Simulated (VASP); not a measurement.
Wanted: the native input for a VASP 6.6.1 run.

```
Task                   : single point
Functional             : PBE
Potentials or basis    : VASP PAW PBE potentials, release 64 (Pt)
Cutoff                 : 500 eV
k mesh                 : 8 × 8 × 8
Occupations            : gaussian, width 0.1 eV
Spin                   : no spin polarisation
Dipole correction      : no
Further INCAR settings : ALGO = Normal; EDIFF = 1e-06; NBANDS = 11
```

The structure of Pt lies in POSCAR:

```
Pt
1.0
    2.6264172074      0.0000000000      0.0000000000
    0.0000000000      2.6264172074      0.0000000000
    0.0000000000      0.0000000000      2.6264172074
Pt
1
Direct
    0.0000000000      0.0000000000      0.0000000000
```

This isn't the form of Pt at room conditions, which is fcc.

The input as run:

INCAR

```
PREC = Accurate
ENCUT = 500
EDIFF = 1E-6
ISMEAR = 0
SIGMA = 0.1
LREAL = F
LASPH = T
NELM = 120
ALGO = Normal
ISIF = 2
LWAVE = F
LCHARG = F
GGA = PE
NBANDS = 11
GGA_COMPAT = F
```

KPOINTS

```
Automatic mesh
0
Gamma
  8 8 8
```

Potentials or basis: VASP PAW PBE potentials, release 64 (Pt).

The run is started by

```bash
$ cat potpaw_PBE.64/Pt/POTCAR > POTCAR
$ mpirun -np 1 vasp_std > vasp.out
```

Results of the run:

```yaml
Pressure: -0.4 GPa
Band_gap_on_the_k_mesh: zero (bands 5 and 6 overlap by 2.95 eV)
```

Caveat: spin-orbit coupling is left out, which moves the levels of the heavy elements.

It took 8.9 s on 1 thread of AMD EPYC (Zen 3), with other jobs on the host, peak memory 0.09 GiB.
